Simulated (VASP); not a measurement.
Au, 1 atom in the cell. The structure is cubic, space group Fm-3m (No. 225). Conventional cell: a = 4.152 Å, b = 4.152 Å, c = 4.152 Å, α = 90.00°, β = 90.00°, γ = 90.00°. Within 3.9 Å of Au (site symmetry m-3m) lie 12 Au at 2.94 Å. 

```yaml
Program: VASP 6.6.1
Task: relaxation of cell and atoms
Functional: revPBE
Potentials_or_basis: VASP PAW PBE potentials, release 64 (Au)
Cutoff: 500 eV
k_mesh: 7 × 7 × 7
Occupations: fermi-dirac, width 0.0994 eV
Spin: no spin polarisation
Dipole_correction: no
Further_INCAR_settings: ALGO = Normal; EDIFF = 1e-07; IBRION = 2; EDIFFG = -0.01; NSW = 60; ISIF = 3
```

Potentials or basis: VASP PAW PBE potentials, release 64 (Au).

Run with:

```sh
$ cat potpaw_PBE.64/Au/POTCAR > POTCAR
$ mpirun -np 1 vasp_std > vasp.out
```

Hardware: 1 thread of Intel Xeon 8481C, with other jobs on the host.

Problem. Estimate the wall time of this run.

Solution. It took 8.2 s on 1 thread of Intel Xeon 8481C (shared host), peak memory 0.14 GiB. Counts: scf iterations 26, k points 20, ion steps 3.
